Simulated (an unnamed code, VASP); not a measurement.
## One calculation of Ir, two programs

```xyz
1
Lattice="0.0000 1.9079 1.9079 1.9079 0.0000 1.9079 1.9079 1.9079 0.0000" Properties=species:S:1:pos:R:3 pbc="T T T"
Ir    0.0000    0.0000    0.0000
```

Alike in both runs: task relaxation of cell and atoms; functional LDA; k mesh 18 × 18 × 18; occupations gaussian, width 0.1 eV; no spin polarisation.

|  | VASP | unnamed code |
| --- | --- | --- |
| version | VASP 6.6.1 | unnamed code |
| potentials or method | VASP PAW LDA potentials, release 64 (Ir), cutoff 600 eV | scalar-relativistic, plane waves, PAW |
| valence electrons in the cell | 9 | 17 |

|  | VASP | unnamed code | unnamed code less VASP |
| --- | --- | --- | --- |
| gap on the k mesh at the Fermi level, each at its own relaxed structure (eV) | none | none | - |
| relaxed volume (Å³/atom) | 13.93 | 13.84 | -0.090 |
| relaxed cell length with the largest relative difference (Å) | 2.701 | 2.695 | -0.0059 |

LDA's correlation is that of Perdew and Zunger in VASP and of Perdew and Wang (1992) in the unnamed code. A gap of «none» marks a metal or a gap that the smearing closes. VASP's potentials hold 9 valence electrons a cell and the unnamed code's 17, so a difference there can come from the potentials and not from the codes.

Neither program's run includes spin-orbit coupling.

Cost of the runs:

- unnamed code: 6.1 s of wall time on 4 threads of an AMD EPYC 7R43 (Zen 3), started by `dft run input.yaml --threads 4 --pin off --max-ram 10240MiB --backend cpu --events-out ev --progress --plain --runs-dir out`.

Each time is that of a single run on a host shared with other jobs, which can slow it. The unnamed code's time covers its whole relaxation, of 5 steps. The unnamed code was a development build. These times show the scale of the cost.
